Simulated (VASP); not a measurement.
# Cu3N (Pm-3m) in VASP: notebook

Runs on Cu3N. Level: PBEsol. Tasks: single point.

Program: VASP 6.6.1. These are calculated values, not measurements. Logs are shortened: lines on timing, memory, paths and dates and some standing lists are left out, and cuts for length are marked.

## 1. The cell of the first run

The structure is cubic, space group Pm-3m (No. 221). The conventional cell has a = 3.832 Å, b = 3.832 Å, c = 3.832 Å, α = 90.00°, β = 90.00°, γ = 90.00°. Cu (site symmetry 4/mmm) has 2 N at 1.92 Å within 2.5 Å. Within 2.5 Å of N (site symmetry m-3m) lie 6 Cu at 1.92 Å.

## 2. Single point, PBEsol (volume scaled by 1.02)

INCAR reads:

```
  PREC = Accurate
  ENCUT = 600
  EDIFF = 1E-6
  ISMEAR = -1
  SIGMA = 0.05
  LREAL = False
  LASPH = True
  NELM = 120
  ALGO = Normal
  ISIF = 2
  LWAVE = False
  LCHARG = True
  GGA = PS
  LELF = True
  LVHAR = True
  NBANDS = 27
  GGA_COMPAT = False
```

KPOINTS reads:

```
regular mesh
0
Gamma
  7 7 7
```

POSCAR reads:

```
Cu3N
1.0
    3.8322126553      0.0000000000      0.0000000000
    0.0000000000      3.8322126553      0.0000000000
    0.0000000000      0.0000000000      3.8322126553
Cu N
3 1
Direct
    0.0000000000      0.0000000000      0.5000000000
    0.0000000000      0.5000000000      0.0000000000
    0.5000000000      0.0000000000      0.0000000000
    0.0000000000      0.0000000000      0.0000000000
```

Potentials or basis: VASP PAW PBE potentials, release 64 (Cu, N).

On the command line:

```
$ cat potpaw_PBE.64/Cu/POTCAR potpaw_PBE.64/N/POTCAR > POTCAR
$ mpirun -np 1 vasp_std > vasp.out
```

OUTCAR:

```text
PREC = Accurate
   ENCUT = 600
   EDIFF = 1E-6
   ISMEAR = -1
   LREAL = False
   LASPH = True
   NELM = 120
   ISIF = 2
   GGA = PS

 ion  position               nearest neighbor table
   1  0.000  0.000  0.500-   4 1.92   4 1.92   2 2.71   2 2.71   3 2.71   3 2.71   2 2.71   2 2.71
                             3 2.71   3 2.71
   2  0.000  0.500  0.000-   4 1.92   4 1.92   1 2.71   1 2.71   1 2.71   3 2.71   3 2.71   1 2.71
                             3 2.71   3 2.71
   3  0.500  0.000  0.000-   4 1.92   4 1.92   1 2.71   1 2.71   2 2.71   1 2.71   2 2.71   2 2.71
                             1 2.71   2 2.71
   4  0.000  0.000  0.000-   1 1.92   2 1.92   3 1.92   1 1.92   2 1.92   3 1.92

  LATTYP: Found a simple cubic cell.
 ALAT       =     3.8322126553

  Lattice vectors:

 A1 = (   3.8322126553,   0.0000000000,   0.0000000000)
 A2 = (   0.0000000000,   3.8322126553,   0.0000000000)
 A3 = (   0.0000000000,   0.0000000000,   3.8322126553)

Analysis of symmetry for initial positions (statically):
=====================================================================
 Subroutine PRICEL returns:
 Original cell was already a primitive cell.

 Routine SETGRP: Setting up the symmetry group for a
 simple cubic supercell.

 Subroutine GETGRP returns: Found 48 space group operations
 (whereof 48 operations were pure point group operations)
 out of a pool of 48 trial point group operations.

The static configuration has the point symmetry O_h .

Analysis of symmetry for dynamics (positions and initial velocities):
=====================================================================
 Subroutine PRICEL returns:
 Original cell was already a primitive cell.

 Routine SETGRP: Setting up the symmetry group for a
 simple cubic supercell.

 Subroutine GETGRP returns: Found 48 space group operations
 (whereof 48 operations were pure point group operations)
 out of a pool of 48 trial point group operations.

The dynamic configuration has the point symmetry O_h .

 Subroutine INISYM returns: Found 48 space group operations
 (whereof 48 operations are pure point group operations),
 and found     1 'primitive' translations

----------------------------------------------------------------------------------------

                                     Primitive cell

[... 85 lines left out ...]
   LSORBIT =      F    spin-orbit coupling
   LASPH  =      T    aspherical Exc in radial PAW
   ENCUT  =  600.0 eV  44.10 Ry    6.64 a.u.   7.65  7.65  7.65*2*pi/ulx,y,z
   NELM   =    120;   NELMIN=  2; NELMDL= -5     # of ELM steps
   EDIFF  = 0.1E-05   stopping-criterion for ELM
   LREAL  =      F    real-space projection
   EDIFFG = 0.1E-04   stopping-criterion for IOM
   NSW    =      0    number of steps for IOM
   IBRION =     -1    ionic relax: 0-MD 1-quasi-New 2-CG
   NFREE  =      0    steps in history (QN), initial steepest desc. (CG)
   ISIF   =      2    stress and relaxation
   ISYM   =      2    0-nonsym 1-usesym 2-fastsym
   POTIM  = 0.5000    time-step for ionic-motion
   TEBEG  =    0.0;   TEEND  =   0.0 temperature during run
   PSTRESS=    0.0 pullay stress
   NELECT =      38.0000    total number of electrons
   NUPDOWN=      -1.0000    fix difference up-down
   EMIN   =  10.00;   EMAX   =-10.00  energy-range for DOS
   EFERMI =   0.00;   METHOD = LEGACY
   ISMEAR =    -1;   SIGMA  =   0.05  broadening in eV -4-tet -1-fermi 0-gaus
   EFERMI_NEDOS =   21; number of points for ismear=-14 and -15
   IALGO  =     38    algorithm
   IMIX   =      4    mixing-type and parameters
     AMIX     =   0.40;   BMIX     =  1.00
     AMIX_MAG =   1.60;   BMIX_MAG =  1.00
  volume/ion in A,a.u.               =      14.07        94.95
  Fermi-wavevector in a.u.,A,eV,Ry     =   1.436216  2.714055 28.064961  2.062716
  Thomas-Fermi vector in A             =   2.555429
   LORBIT       =      0    0 simple, 1 ext, 2 COOP (PROOUT), +10 PAW based schemes
   GGA     = PS    functional components
   LHFCALC =     F    Hartree Fock is set to
   AEXX    =    0.0000 exact exchange contribution
   IVDW    =     0    specifies the selected vdW correction
   LEPSILON=     F    determine dielectric tensor
   LRPA    =     F    only Hartree local field effects (RPA)
 non-spin polarized calculation
  energy-cutoff  :      600.00
  volume of cell :       56.28
 maximum number of plane-waves:      1891
 NGX is ok and might be reduce to    32
   NGX = 15   NGY = 15   NGZ = 15

 number of electron      37.9999976 magnetization

 Free energy of the ion-electron system (eV)
  ---------------------------------------------------
  ext. energy  EPLUGINS =         0.00000000
  ---------------------------------------------------
  free energy    TOTEN  =       -20.39701250 eV

  energy without entropy =      -20.39700448  energy(sigma->0) =      -20.39700849

 E-fermi :   4.8652     XC(G=0): -10.9246

 val. band max:        4.3534378549   @ k =   0.4286   0.4286   0.4286
 cond. band min:       5.3364616330   @ k =   0.4286   0.4286   0.0000
 fundamental gap:      0.9830237781
 Fermi energy:         4.8651837484

 k-point     1 :       0.0000    0.0000    0.0000
  band No.  band energies     occupation
      1     -12.0765      2.00000
      2      -0.5740      2.00000
      3      -0.1300      2.00000
      4      -0.1300      2.00000
      5      -0.1300      2.00000
      6       0.8046      2.00000
[... 589 lines left out ...]
     26      12.3407      0.00000
     27      15.8955      0.00000

------------------------ aborting loop because EDIFF is reached ----------------------------------------

  FORCE on cell =-STRESS in cart. coord.  units (eV):
  Direction    XX          YY          ZZ          XY          YZ          ZX
  --------------------------------------------------------------------------------------
  -------------------------------------------------------------------------------------
  Total       -1.9884806     -1.9884806     -1.9884806      0.0000000      0.0000000     -0.0000000
  in kB      -56.6086949    -56.6086949    -56.6086949      0.0000000      0.0000000     -0.0000000
  external PRESSURE =     -56.6086949 kB  Pullay stress =       0.0000000 kB

 VOLUME and BASIS-vectors are now :
 -----------------------------------------------------------------------------
  energy-cutoff  :      600.00
  volume of cell :       56.28
      direct lattice vectors                 reciprocal lattice vectors
     3.832212655  0.000000000  0.000000000     0.260945853  0.000000000  0.000000000
     0.000000000  3.832212655  0.000000000     0.000000000  0.260945853  0.000000000
     0.000000000  0.000000000  3.832212655     0.000000000  0.000000000  0.260945853

 POSITION                                       TOTAL-FORCE (eV/Angst)
 -----------------------------------------------------------------------------------
      0.00000      0.00000      1.91611         0.000000      0.000000      0.000000
      0.00000      1.91611      0.00000         0.000000      0.000000      0.000000
      1.91611      0.00000      0.00000         0.000000      0.000000      0.000000
      0.00000      0.00000      0.00000         0.000000      0.000000      0.000000
 -----------------------------------------------------------------------------------
    total drift:                                0.000000      0.000000     -0.000000

  FREE ENERGIE OF THE ION-ELECTRON SYSTEM (eV)
  ---------------------------------------------------
  free  energy   TOTEN  =       -20.3970124980 eV

  energy  without entropy=      -20.3970044815  energy(sigma->0) =      -20.39700849
```

OSZICAR:

```text
N       E                     dE             d eps       ncg     rms          rms(c)
DAV:   1     0.308205712049E+03    0.30821E+03   -0.18865E+04  1080   0.247E+03
DAV:   2     0.137380498122E+02   -0.29447E+03   -0.28109E+03  1080   0.393E+02
DAV:   3    -0.235906459003E+02   -0.37329E+02   -0.35771E+02  1457   0.167E+02
DAV:   4    -0.251581149241E+02   -0.15675E+01   -0.15528E+01  1560   0.364E+01
DAV:   5    -0.251700602416E+02   -0.11945E-01   -0.11943E-01  1491   0.346E+00    0.163E+01
DAV:   6    -0.231501924513E+02    0.20199E+01   -0.41068E+01  1418   0.144E+02    0.109E+01
DAV:   7    -0.204082696151E+02    0.27419E+01   -0.10561E+01  1332   0.801E+01    0.251E+00
DAV:   8    -0.204260579260E+02   -0.17788E-01   -0.75138E-01  1424   0.669E+00    0.140E+00
DAV:   9    -0.203986039420E+02    0.27454E-01   -0.43192E-02  1341   0.262E+00    0.353E-01
DAV:  10    -0.203972972510E+02    0.13067E-02   -0.12002E-02  1424   0.192E+00    0.130E-01
DAV:  11    -0.203970485829E+02    0.24867E-03   -0.13765E-03  1650   0.730E-01    0.434E-02
DAV:  12    -0.203970112595E+02    0.37323E-04   -0.16577E-04  1686   0.163E-01    0.157E-02
DAV:  13    -0.203970126268E+02   -0.13673E-05   -0.32997E-05  1537   0.573E-02    0.595E-03
DAV:  14    -0.203970124980E+02    0.12880E-06   -0.27932E-06  1089   0.161E-02
   1 F= -.20397012E+02 E0= -.20397008E+02  d E =-.801650E-05
```

stdout:

```text
POSCAR found type information on POSCAR CuN
 POSCAR found :  2 types and       4 ions
 scaLAPACK will be used
 -----------------------------------------------------------------------------
|                                                                             |
|                                                                             |
|     You enforced a specific xc type in the INCAR file but a different       |
|     I HOPE YOU KNOW WHAT YOU ARE DOING!                                     |
|                                                                             |
 -----------------------------------------------------------------------------

 LDA part: xc-table for (Slater+PW92), standard interpolation
 POSCAR, INCAR and KPOINTS ok, starting setup
 FFT: planning ... GRIDC
 FFT: planning ... GRID_SOFT
 FFT: planning ... GRID
 WAVECAR not read
 entering main loop
```

Wall time 68 s (1 thread of AMD EPYC 7R13, shared host); peak memory 0.15 GiB.

Results:

* Free energy: -20.3970 eV
* Pressure: -5.7 GPa
* Band gap on the k mesh: 0.98 eV, indirect (least direct gap 1.37 eV)

Caveat: the PAW data sets were made with another functional, which shifts forces and pressure a little.

## 3. Single point, PBEsol (volume scaled by 1.04)

INCAR reads:

```
PREC = Accurate
ENCUT = 600
EDIFF = 1E-6
ISMEAR = -1
SIGMA = 0.05
LREAL = False
LASPH = True
NELM = 120
ALGO = Normal
ISIF = 2
LWAVE = False
LCHARG = False
GGA = PS
NBANDS = 27
GGA_COMPAT = False
```

KPOINTS reads:

```
Automatic mesh
0
Gamma
  7 7 7
```

POSCAR reads:

```
Cu3N
1.0
    3.8570978503      0.0000000000      0.0000000000
    0.0000000000      3.8570978503      0.0000000000
    0.0000000000      0.0000000000      3.8570978503
Cu N
3 1
Direct
    0.0000000000      0.0000000000      0.5000000000
    0.0000000000      0.5000000000      0.0000000000
    0.5000000000      0.0000000000      0.0000000000
    0.0000000000      0.0000000000      0.0000000000
```

Potentials or basis: VASP PAW PBE potentials, release 64 (Cu, N).

On the command line:

```
$ cat potpaw_PBE.64/Cu/POTCAR potpaw_PBE.64/N/POTCAR > POTCAR
$ mpirun -np 1 vasp_std > vasp.out
```

Wall time 67 s (1 thread of AMD EPYC 7R13, shared host); peak memory 0.16 GiB.

It converged, with:

```yaml
Free_energy: -20.3508 eV
Pressure: -7.6 GPa
Band_gap_on_the_k_mesh: 1.01 eV, indirect (least direct gap 1.40 eV)
```

Levels at points of the mesh, in eV from the valence-band top:
| k point | band 17 | band 18 | band 19 | band 20 | band 21 | band 22 |
| --- | --- | --- | --- | --- | --- | --- |
| (0.00, 0.00, 0.00) | -1.51 | -1.51 | -1.47 | 1.11 | 5.34 | 5.34 |

Caveat: the PAW data sets were made with another functional, which shifts forces and pressure a little. A k mesh can miss the band edges.

## 4. Single point, PBEsol (volume scaled by 1.06)

INCAR reads:

```
SYSTEM = Cu3N
PREC = Accurate ; ENCUT = 600
EDIFF = 1E-6 ; ISMEAR = -1
SIGMA = 0.05 ; LREAL = .False.
LASPH = .True. ; NELM = 120
ALGO = Normal ; ISIF = 2
LWAVE = .False. ; LCHARG = .False.
GGA = PS ; NBANDS = 27
GGA_COMPAT = .False.
```

KPOINTS reads:

```
Automatic mesh
0
Gamma
  7 7 7
  0 0 0
```

POSCAR reads:

```
Cu3N
1.0
    3.8816660150      0.0000000000      0.0000000000
    0.0000000000      3.8816660150      0.0000000000
    0.0000000000      0.0000000000      3.8816660150
Cu N
3 1
Direct
    0.0000000000      0.0000000000      0.5000000000
    0.0000000000      0.5000000000      0.0000000000
    0.5000000000      0.0000000000      0.0000000000
    0.0000000000      0.0000000000      0.0000000000
```

Potentials or basis: VASP PAW PBE potentials, release 64 (Cu, N).

On the command line:

```
$ cat potpaw_PBE.64/Cu/POTCAR potpaw_PBE.64/N/POTCAR > POTCAR
$ mpirun -np 1 vasp_std > vasp.out
```

OUTCAR:

```text
SYSTEM = Cu3N
   PREC = Accurate
   ENCUT = 600
   EDIFF = 1E-6
   ISMEAR = -1
   LREAL = .False.
   LASPH = .True.
   NELM = 120
   ISIF = 2
   GGA = PS

 ion  position               nearest neighbor table
   1  0.000  0.000  0.500-   4 1.94   4 1.94   2 2.74   2 2.74   3 2.74   3 2.74   2 2.74   2 2.74
                             3 2.74   3 2.74
   2  0.000  0.500  0.000-   4 1.94   4 1.94   1 2.74   1 2.74   1 2.74   3 2.74   3 2.74   1 2.74
                             3 2.74   3 2.74
   3  0.500  0.000  0.000-   4 1.94   4 1.94   1 2.74   1 2.74   2 2.74   1 2.74   2 2.74   2 2.74
[... 797 lines left out ...]
  -------------------------------------------------------------------------------------
  Total       -3.4027444     -3.4027444     -3.4027444     -0.0000000     -0.0000000      0.0000000
  in kB      -93.2149159    -93.2149159    -93.2149159     -0.0000000     -0.0000000      0.0000000
  external PRESSURE =     -93.2149159 kB  Pullay stress =       0.0000000 kB

 VOLUME and BASIS-vectors are now :
 -----------------------------------------------------------------------------
  energy-cutoff  :      600.00
  volume of cell :       58.49
      direct lattice vectors                 reciprocal lattice vectors
     3.881666015  0.000000000  0.000000000     0.257621340  0.000000000  0.000000000
     0.000000000  3.881666015  0.000000000     0.000000000  0.257621340  0.000000000
     0.000000000  0.000000000  3.881666015     0.000000000  0.000000000  0.257621340

 POSITION                                       TOTAL-FORCE (eV/Angst)
 -----------------------------------------------------------------------------------
      0.00000      0.00000      1.94083         0.000000      0.000000      0.000000
      0.00000      1.94083      0.00000         0.000000      0.000000      0.000000
      1.94083      0.00000      0.00000         0.000000      0.000000      0.000000
      0.00000      0.00000      0.00000         0.000000      0.000000      0.000000
 -----------------------------------------------------------------------------------
    total drift:                                0.000000      0.000000     -0.000000

  FREE ENERGIE OF THE ION-ELECTRON SYSTEM (eV)
  ---------------------------------------------------
  free  energy   TOTEN  =       -20.2920846770 eV

  energy  without entropy=      -20.2920800680  energy(sigma->0) =      -20.29208237
```

Wall time 64 s (1 thread of AMD EPYC 7R13, shared host); peak memory 0.16 GiB.

What came out:

* Free energy: -20.2921 eV
* Pressure: -9.3 GPa
* Band gap on the k mesh: 1.04 eV, indirect (least direct gap 1.43 eV)

Caveat: the PAW data sets were made with another functional, which shifts forces and pressure a little. A k mesh can miss the band edges.

## 5. Overview

```csv
cell,gap on the mesh (eV),pressure (GPa)
"a = 3.832 Å, 4 atoms",0.98,-5.7
"a = 3.857 Å, 4 atoms",1.01,-7.6
"a = 3.882 Å, 4 atoms",1.04,-9.3
```

Alike in all rows: task single point; level PBEsol; potentials or basis VASP PAW PBE potentials, release 64 (Cu, N); no spin polarisation; k mesh 7 × 7 × 7; cutoff (eV) 600; smearing fermi-dirac 0.05 eV.

Caveats: the PAW data sets were made with another functional, which shifts forces and pressure a little.

Total energies depend on the potentials used, so only differences within one code and one set of settings carry meaning.
